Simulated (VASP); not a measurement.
# Li8BrCl7 (P1) in VASP: single point with PBEsol

Aim: the single point of Li8BrCl7 with PBEsol.

Program: VASP 6.6.1. These are calculated values, not measurements. Logs are shortened: lines on timing, memory, paths and dates and some standing lists are left out, and cuts for length are marked.

## Step 1: The cell of the first run

The typed cell holds 64 atoms: a = 10.225 Å, b = 10.225 Å, c = 10.225 Å, α = 90.00°, β = 90.00°, γ = 90.00°.

## Step 2: Single point, PBEsol

INCAR reads:

```
ALGO = Normal ; EDIFF = 1E-6
ENCUT = 880 ; GGA = PS
GGA_COMPAT = False ; ISIF = 2
ISMEAR = -1 ; ISYM = -1
LASPH = True ; LCHARG = False
LREAL = Auto ; LWAVE = False
NBANDS = 198 ; NELM = 120
PREC = Accurate ; SIGMA = 0.05
```

KPOINTS reads:

```
explicit points
1
Reciprocal
  0.25000000   0.25000000   0.25000000 1
```

POSCAR reads:

```
Li8BrCl7
1.0
   10.2254969906      0.0000000000      0.0000000000
    0.0000000000     10.2254969906      0.0000000000
    0.0000000000      0.0000000000     10.2254969906
Br Cl Li
4 28 32
Direct
    0.2498600000      0.9998910000      0.0003750000
    0.9989990000      0.9998720000      0.2513410000
    0.4998990000      0.0010080000      0.7492530000
    0.7509050000      0.7487250000      0.7502620000
    0.2498990000      0.0000170000      0.5001540000
    0.2499550000      0.4996100000      0.0005190000
    0.2499620000      0.4996500000      0.5001530000
    0.7497860000      0.0014340000      0.0018460000
    0.7498220000      0.0014570000      0.4989080000
    0.7499210000      0.4984960000      0.0017860000
    0.7499640000      0.4984690000      0.4989470000
    0.9986690000      0.2528650000      0.9992440000
    0.9999120000      0.2516200000      0.5013600000
    0.0000260000      0.7465680000      0.0006120000
    0.0012660000      0.7479800000      0.5002130000
    0.5011070000      0.2529100000      0.0017540000
    0.4999150000      0.2516500000      0.4988990000
    0.4999230000      0.7467230000      0.0031810000
    0.4987240000      0.7481220000      0.4976510000
    0.9998600000      0.0015150000      0.7489370000
    0.9999110000      0.4996010000      0.2505790000
    0.0011500000      0.4984880000      0.7501320000
    0.5009930000      0.0000580000      0.2516200000
    0.4999940000      0.4996280000      0.2506000000
    0.4986930000      0.4986270000      0.7501290000
    0.2511600000      0.2528330000      0.2517310000
    0.2486480000      0.2528100000      0.7488610000
    0.2511330000      0.7467100000      0.2517270000
    0.2488360000      0.7467110000      0.7488780000
    0.7486190000      0.2515920000      0.2504900000
    0.7512210000      0.2515230000      0.7501360000
    0.7486240000      0.7480170000      0.2505580000
    0.9922770000      0.9996690000      0.9941060000
    0.9980970000      0.9998740000      0.5060460000
    0.9981990000      0.4996550000      0.9990800000
    0.9996650000      0.4997080000      0.5014770000
    0.5073760000      0.9998420000      0.0064840000
    0.5017210000      0.9997740000      0.4944760000
    0.5015990000      0.4997700000      0.0018200000
    0.5003730000      0.4997820000      0.4989860000
    0.2499460000      0.2572600000      0.0007760000
    0.2499780000      0.2518090000      0.4998430000
    0.2498800000      0.7422360000      0.0024950000
    0.2499960000      0.7478330000      0.4987460000
    0.7499030000      0.2516940000      0.0020800000
    0.7499130000      0.2505370000      0.4984350000
    0.7498720000      0.7476610000      0.0078750000
    0.7500260000      0.7492260000      0.4929790000
    0.2560260000      0.0004120000      0.2578090000
    0.2438130000      0.0022870000      0.7426780000
    0.2513260000      0.4993950000      0.2520320000
    0.2487210000      0.4983440000      0.7484190000
    0.7440280000      0.0021020000      0.2519290000
    0.7557880000      0.0078530000      0.7479730000
    0.7487440000      0.4982880000      0.2507200000
    0.7513200000      0.4927580000      0.7497930000
    0.0004150000      0.2573370000      0.2502760000
    0.0015180000      0.2533780000      0.7502310000
    0.0020270000      0.7421490000      0.2504290000
    0.0072620000      0.7456340000      0.7503850000
    0.4995680000      0.2535990000      0.2504360000
    0.4979750000      0.2573340000      0.7503530000
    0.4983680000      0.7460290000      0.2504850000
    0.4922490000      0.7420520000      0.7505430000
```

Potentials or basis: VASP PAW PBE potentials, release 64 (Br, Cl, Li_sv).

Command:

```
$ cat potpaw_PBE.64/Br/POTCAR potpaw_PBE.64/Cl/POTCAR potpaw_PBE.64/Li_sv/POTCAR > POTCAR
$ mpirun -np 1 vasp_std > vasp.out
```

OUTCAR:

```text
EDIFF = 1E-6
   ENCUT = 880
   GGA = PS
   ISIF = 2
   ISMEAR = -1
   ISYM = -1
   LASPH = True
   LREAL = Auto
   NELM = 120
   PREC = Accurate

 ion  position               nearest neighbor table
   1  0.250  1.000  0.000-  41 2.63  49 2.63  37 2.63  33 2.63  43 2.63  50 2.64
   2  0.999  1.000  0.251-  34 2.60  53 2.61  49 2.63  33 2.63  57 2.63  59 2.64
   3  0.500  0.001  0.749-  38 2.61  54 2.62  50 2.62  62 2.62  37 2.63  64 2.65
   4  0.751  0.749  0.750-  56 2.62  60 2.62  48 2.63  47 2.63  64 2.65  54 2.65
   5  0.250  0.000  0.500-  49 2.48  50 2.48  42 2.57  34 2.58  38 2.58  44 2.58
   6  0.250  0.500  0.001-  41 2.48  43 2.48  51 2.57  39 2.57  35 2.57  52 2.58
[... 56 lines left out ...]
  63  0.498  0.746  0.250-  24 2.52  19 2.53  28 2.53  18 2.53  32 2.56  23 2.60
  64  0.492  0.742  0.751-  29 2.49  25 2.49  18 2.58  19 2.59   4 2.65   3 2.65

IMPORTANT INFORMATION: All symmetrisations will be switched off!
NOSYMM: (Re-)initialisation of all symmetry stuff for point group C_1.

----------------------------------------------------------------------------------------

                                     Primitive cell

  volume of cell :    1069.1860

  direct lattice vectors                    reciprocal lattice vectors
    10.225496991  0.000000000  0.000000000     0.097794758  0.000000000  0.000000000
     0.000000000 10.225496991  0.000000000     0.000000000  0.097794758  0.000000000
     0.000000000  0.000000000 10.225496991     0.000000000  0.000000000  0.097794758

  length of vectors
    10.225496991 10.225496991 10.225496991     0.097794758  0.097794758  0.097794758

  position of ions in fractional coordinates (direct lattice)
     0.249860000  0.999891000  0.000375000
     0.998999000  0.999872000  0.251341000
     0.499899000  0.001008000  0.749253000
     0.750905000  0.748725000  0.750262000
     0.249899000  0.000017000  0.500154000
     0.249955000  0.499610000  0.000519000
[... 56 lines left out ...]
     0.498368000  0.746029000  0.250485000
     0.492249000  0.742052000  0.750543000

  ion indices of the primitive-cell ions
   primitive index   ion index
                 1           1
                 2           2
                 3           3
                 4           4
                 5           5
                 6           6
[... 56 lines left out ...]
                63          63
                64          64

----------------------------------------------------------------------------------------

 KPOINTS: explicit points

Read explicit list of k-points.

 Found      1 k-points:

 Following reciprocal coordinates:
            Coordinates               Weight
  0.250000  0.250000  0.250000      1.000000
   k-points           NKPTS =      1   k-points in BZ     NKDIM =      1   number of bands    NBANDS=    198
   number of dos      NEDOS =    301   number of ions     NIONS =     64
   total plane-waves  NPLWV = ******
   dimension x,y,z NGX =   100 NGY =  100 NGZ =  100
   dimension x,y,z NGXF=   200 NGYF=  200 NGZF=  200
   ions per type =               4  28  32
   NGX,Y,Z   is equivalent  to a cutoff of  16.26, 16.26, 16.26 a.u.
   NGXF,Y,Z  is equivalent  to a cutoff of  32.52, 32.52, 32.52 a.u.
 SYSTEM =  unknown system
   PREC   = accura    normal or accurate (medium, high low for compatibility)
   ISTART =      0    job   : 0-new  1-cont  2-samecut
   ICHARG =      2    charge: 1-file 2-atom 10-const
   ISPIN  =      1    spin polarized calculation?
   LNONCOLLINEAR =      F non collinear calculations
   LSORBIT =      F    spin-orbit coupling
   LASPH  =      T    aspherical Exc in radial PAW
   ENCUT  =  880.0 eV  64.68 Ry    8.04 a.u.  24.73 24.73 24.73*2*pi/ulx,y,z
   NELM   =    120;   NELMIN=  2; NELMDL= -5     # of ELM steps
   EDIFF  = 0.1E-05   stopping-criterion for ELM
   LREAL  =      T    real-space projection
   EDIFFG = 0.1E-04   stopping-criterion for IOM
   NSW    =      0    number of steps for IOM
   IBRION =     -1    ionic relax: 0-MD 1-quasi-New 2-CG
   NFREE  =      0    steps in history (QN), initial steepest desc. (CG)
   ISIF   =      2    stress and relaxation
   ISYM   =     -1    0-nonsym 1-usesym 2-fastsym
   POTIM  = 0.5000    time-step for ionic-motion
   TEBEG  =    0.0;   TEEND  =   0.0 temperature during run
   PSTRESS=    0.0 pullay stress
   NELECT =     320.0000    total number of electrons
   NUPDOWN=      -1.0000    fix difference up-down
   EMIN   =  10.00;   EMAX   =-10.00  energy-range for DOS
   EFERMI =   0.00;   METHOD = LEGACY
   ISMEAR =    -1;   SIGMA  =   0.05  broadening in eV -4-tet -1-fermi 0-gaus
   EFERMI_NEDOS =   21; number of points for ismear=-14 and -15
   IALGO  =     38    algorithm
   IMIX   =      4    mixing-type and parameters
     AMIX     =   0.40;   BMIX     =  1.00
     AMIX_MAG =   1.60;   BMIX_MAG =  1.00
  volume/ion in A,a.u.               =      16.71       112.74
  Fermi-wavevector in a.u.,A,eV,Ry     =   1.095066  2.069375 16.315700  1.199170
  Thomas-Fermi vector in A             =   2.231383
   LORBIT       =      0    0 simple, 1 ext, 2 COOP (PROOUT), +10 PAW based schemes
   GGA     = PS    functional components
   LHFCALC =     F    Hartree Fock is set to
   AEXX    =    0.0000 exact exchange contribution
   IVDW    =     0    specifies the selected vdW correction
   LEPSILON=     F    determine dielectric tensor
   LRPA    =     F    only Hartree local field effects (RPA)
 non-spin polarized calculation
  energy-cutoff  :      880.00
  volume of cell :     1069.19
 maximum number of plane-waves:     63362
 NGX is ok and might be reduce to    98

 number of electron     319.9999996 magnetization

 Free energy of the ion-electron system (eV)
  ---------------------------------------------------
  ext. energy  EPLUGINS =         0.00000000
  ---------------------------------------------------
  free energy    TOTEN  =      -241.30212124 eV

  energy without entropy =     -241.30212124  energy(sigma->0) =     -241.30212124

 E-fermi :   2.3457     XC(G=0):  -9.0291

 val. band max:        1.1263810132   @ k =   0.2500   0.2500   0.2500
 cond. band min:       7.3547937703   @ k =   0.2500   0.2500   0.2500
 fundamental gap:      6.2284127571
 Fermi energy:         2.3457074680

 k-point     1 :       0.2500    0.2500    0.2500
  band No.  band energies     occupation
      1     -42.0963      2.00000
      2     -42.0956      2.00000
      3     -42.0950      2.00000
      4     -42.0942      2.00000
      5     -42.0941      2.00000
      6     -42.0936      2.00000
[... 164 lines left out ...]
    171       8.3537      0.00000
    172       8.4693      0.00000
 [bands above 172 left out]

------------------------ aborting loop because EDIFF is reached ----------------------------------------

  FORCE on cell =-STRESS in cart. coord.  units (eV):
  Direction    XX          YY          ZZ          XY          YZ          ZX
  --------------------------------------------------------------------------------------
  -------------------------------------------------------------------------------------
  Total       -0.0985823     -0.0125734     -0.1019194     -0.6947754     -0.6811156     -0.6692837
  in kB       -0.1477257     -0.0188412     -0.1527264     -1.0411222     -1.0206531     -1.0029230
  external PRESSURE =      -0.1064311 kB  Pullay stress =       0.0000000 kB

 VOLUME and BASIS-vectors are now :
 -----------------------------------------------------------------------------
  energy-cutoff  :      880.00
  volume of cell :     1069.19
      direct lattice vectors                 reciprocal lattice vectors
    10.225496991  0.000000000  0.000000000     0.097794758  0.000000000  0.000000000
     0.000000000 10.225496991  0.000000000     0.000000000  0.097794758  0.000000000
     0.000000000  0.000000000 10.225496991     0.000000000  0.000000000  0.097794758

 POSITION                                       TOTAL-FORCE (eV/Angst)
 -----------------------------------------------------------------------------------
      2.55494     10.22438      0.00383        -0.000502      0.000597      0.003442
     10.21526     10.22419      2.57009         0.002092      0.002022     -0.006932
      5.11172      0.01031      7.66148        -0.001223     -0.000682     -0.003774
      7.67838      7.65609      7.67180        -0.000441      0.005269      0.000006
      2.55534      0.00017      5.11432        -0.003792      0.001396      0.004983
      2.55591      5.10876      0.00531        -0.001170     -0.010329      0.011104
[... 56 lines left out ...]
      5.09606      7.62852      2.56133         0.018387      0.000705     -0.006259
      5.03349      7.58785      7.67468        -0.004607     -0.002267      0.003657
 -----------------------------------------------------------------------------------
    total drift:                               -0.003385     -0.026968      0.049855

  FREE ENERGIE OF THE ION-ELECTRON SYSTEM (eV)
  ---------------------------------------------------
  free  energy   TOTEN  =      -241.3021212356 eV

  energy  without entropy=     -241.3021212355  energy(sigma->0) =     -241.30212124
```

Wall time 14 min (1 thread of Intel Xeon 8259CL, shared host); peak memory 1.9 GiB.

What came out:

| Property | Result |
| --- | --- |
| Free energy | -241.3021 eV |
| Pressure | 0.0 GPa |
| Largest force | 0.028 eV/Å |
| Band gap on the k mesh | 6.23 eV |

Forces in eV/Å, atoms in the order of the input:
```
Br  -0.001  0.001  0.003
Br   0.002  0.002 -0.007
Br  -0.001 -0.001 -0.004
Br   0.000  0.005  0.000
Cl  -0.004  0.001  0.005
Cl  -0.001 -0.010  0.011
Cl  -0.001 -0.015  0.005
Cl  -0.001 -0.004  0.000
Cl   0.000  0.001  0.000
Cl   0.001  0.007 -0.002
Cl  -0.001  0.002 -0.001
Cl   0.007 -0.004  0.000
Cl   0.000  0.001 -0.003
Cl   0.001  0.005  0.001
Cl  -0.003 -0.001  0.001
Cl  -0.006 -0.003 -0.005
Cl  -0.001  0.001  0.001
Cl   0.000  0.004 -0.002
Cl   0.004  0.004  0.004
Cl   0.000  0.002  0.001
Cl  -0.001 -0.010  0.012
Cl  -0.001  0.000  0.000
Cl  -0.001  0.002 -0.001
Cl  -0.001 -0.009  0.012
Cl   0.001  0.002 -0.001
Cl  -0.005 -0.005 -0.006
Cl   0.005 -0.004  0.007
Cl  -0.003  0.008 -0.005
Cl   0.003  0.010  0.003
Cl   0.001 -0.001  0.003
Cl  -0.003  0.001  0.001
Cl   0.003  0.001 -0.002
Li  -0.009 -0.001  0.004
Li   0.019  0.002  0.003
Li  -0.003  0.002  0.002
Li   0.001  0.004  0.004
Li   0.012  0.005 -0.012
Li  -0.015 -0.001  0.000
Li  -0.001 -0.002 -0.005
Li   0.000 -0.004 -0.006
Li   0.000 -0.009 -0.010
Li   0.001  0.020  0.001
Li  -0.001 -0.009 -0.006
Li   0.000  0.001  0.008
Li  -0.001 -0.010 -0.003
Li   0.003 -0.006 -0.010
Li   0.000 -0.002  0.010
Li   0.000  0.007  0.009
Li   0.004  0.004  0.012
Li  -0.007 -0.011 -0.025
Li  -0.006  0.005  0.002
Li   0.005  0.002 -0.001
Li  -0.008 -0.016 -0.007
Li   0.014  0.016  0.014
Li  -0.001  0.005  0.003
Li  -0.010  0.009  0.002
Li  -0.007 -0.008 -0.004
Li  -0.016  0.005 -0.008
Li  -0.001 -0.007  0.003
Li   0.011 -0.003 -0.007
Li   0.002  0.007 -0.003
Li   0.008 -0.001 -0.002
Li   0.018  0.001 -0.006
Li  -0.005 -0.002  0.004
```

Stress tensor (GPa, compression positive):
```
-0.01 -0.10 -0.10
-0.10  0.00 -0.10
-0.10 -0.10 -0.02
```

Caveat: the PAW data sets were made with another functional, which shifts forces and pressure a little; a shifted mesh leaves out Γ, where band edges can lie. A k mesh can miss the band edges.
